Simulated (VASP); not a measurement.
N: electric field gradients with PBE

The system is N.

```
N
1.0
     0.00000    1.56048    1.56048
     1.56048    0.00000    1.56048
     1.56048    1.56048    0.00000
N
1
Direct
  0.00000 0.00000 0.00000
```

```json
{
  "Program": "VASP 6.6.1",
  "Task": "electric field gradients",
  "Functional": "PBE",
  "Potentials or basis": "VASP PAW PBE potentials, release 64 (N)",
  "Cutoff": "520 eV",
  "k mesh": "20 × 20 × 20",
  "Occupations": "fermi-dirac, width 0.05 eV",
  "Spin": "no spin polarisation",
  "Dipole correction": "no",
  "Further INCAR settings": "ALGO = Normal; EDIFF = 1e-08; NBANDS = 8"
}
```

```yaml
Pressure: -0.2 GPa
```

Levels at points of the mesh, in eV from the Fermi level:
| k point | band 1 | band 2 | band 3 | band 4 | band 5 | band 6 |
| --- | --- | --- | --- | --- | --- | --- |
| (0.00, 0.00, 0.00) | -20.00 | 3.99 | 3.99 | 3.99 | 23.27 | 31.82 |
| (0.50, 0.00, 0.00) | -13.32 | -8.06 | 2.83 | 2.83 | 22.11 | 26.64 |
| (0.50, 0.50, 0.00) | -10.84 | -6.62 | 0.14 | 0.14 | 15.08 | 18.67 |

It took 8.6 s on 1 thread of Intel(R) Xeon(R) Platinum 8488C (Sapphire Rapids) (shared host), peak memory 0.11 GiB.

Caveat: without QUAD_EFG the Cq values of the log hold for a quadrupole moment of 1 mb, not for the nuclei.
